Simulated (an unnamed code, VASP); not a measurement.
## One calculation of AgSn2SeI3, two programs

Contents of INCAR:

```
PREC     = Accurate       # precision mode
ENCUT    = 600            # plane-wave cutoff, eV
EDIFF    = 1E-6           # SCF threshold, eV
ISMEAR   = 0              # smearing method
SIGMA    = 0.15           # smearing width, eV
LREAL    = False          # projectors in reciprocal space
LASPH    = True           # aspherical terms in the spheres
NELM     = 60             # most SCF steps
ALGO     = Normal         # electronic algorithm
ISIF     = 3              # what is computed and relaxed
LWAVE    = False          # write WAVECAR
LCHARG   = False          # write CHGCAR
GGA      = PE             # functional
IBRION   = 2              # ionic algorithm
NSW      = 36             # ionic steps
EDIFFG   = -0.08          # ionic threshold
```

Contents of KPOINTS:

```
regular mesh
0
Gamma
  3 3 2
```

The input POSCAR:

```
AgSn2SeI3
1.0
    3.1109786300     -4.3547076200      0.0000000000
    3.1109786300      4.3547076200      0.0000000000
    0.0000000000      0.0000000000      9.3284387000
Ag Sn Se I
1 2 1 3
Direct
    0.0000000000      0.0000000000      0.5000000000
    0.0000000000      0.5000000000      0.5000000000
    0.5000000000      0.0000000000      0.5000000000
    0.5000000000      0.5000000000      0.0000000000
    0.0000000000      0.0000000000      0.1729223700
    0.0000000000      0.0000000000      0.8270776300
    0.5000000000      0.5000000000      0.5000000000
```

Input for the unnamed code:

```yaml
crystal:
  lattice:
    - [3.11097863, -4.35470762, 0.0]
    - [3.11097863, 4.35470762, 0.0]
    - [0.0, 0.0, 9.3284387]
  atoms:
    - { symbol: Ag, position: [0.0, 0.0, 0.5] }
    - { symbol: Sn, position: [0.0, 0.5, 0.5] }
    - { symbol: Sn, position: [0.5, 0.0, 0.5] }
    - { symbol: Se, position: [0.5, 0.5, 0.0] }
    - { symbol: I, position: [0.0, 0.0, 0.17292237] }
    - { symbol: I, position: [0.0, 0.0, 0.82707763] }
    - { symbol: I, position: [0.5, 0.5, 0.5] }
basis:
  ecutwfc: 420
kpoints:
  mp_grid: { grid: [3, 3, 2] }
hamiltonian:
  xc: pbe
scf:
  occupations: { method: gaussian, width: 0.15 }
  lower_state_search: "off"
output:
  forces: true
  stress: true
  eigenvalues: true
relax:
  adjacent_minimum: "off"
  f_tol: 0.08
  max_steps: 16
  cell: { stress_tol: 0.8 }
```

Alike in both runs: task relaxation of cell and atoms; functional PBE; k mesh 3 × 3 × 2; occupations gaussian, width 0.15 eV; no spin polarisation.

|  | VASP | unnamed code |
| --- | --- | --- |
| version | VASP 6.6.1 | unnamed code |
| potentials or method | VASP PAW PBE potentials, release 64 (Ag, Sn_d, Se, I), cutoff 600 eV | scalar-relativistic, plane waves, PAW |
| valence electrons in the cell | 66 | 114 |

```csv
,VASP,unnamed code,unnamed code less VASP
"gap on the k mesh at the Fermi level, each at its own relaxed structure (eV)",none,none,-
relaxed volume (Å³/atom),44.19,43.38,-0.805
relaxed cell length with the largest relative difference (Å),6.136,6.058,-0.0777
```

A gap of «none» marks a metal or a gap that the smearing closes. VASP's potentials hold 66 valence electrons a cell and the unnamed code's 114, so a difference there can come from the potentials and not from the codes.

The k mesh is coarse, so the values compare programs but aren't converged. Spin-orbit coupling is off throughout. Noted on VASP's run: the volume moved by over 15 %.

Cost of the runs:

|  | unnamed code | VASP |
| --- | --- | --- |
| wall time | 72 s | not given |
| run on | 1 thread | 1 core |
| processor | Arm Neoverse V1 | Intel Xeon 6975P-C (Granite Rapids) |
| launch command | `dft run input.yaml --threads 1 --pin off --max-ram 2560MiB --backend cpu --events-out ev --progress --plain --runs-dir out` | `mpirun -np 1 vasp_std > vasp.out` |

Each run was timed once on a host shared with other jobs, which can slow it. The unnamed code's time covers its whole relaxation, of 6 steps. The unnamed code was a development build.
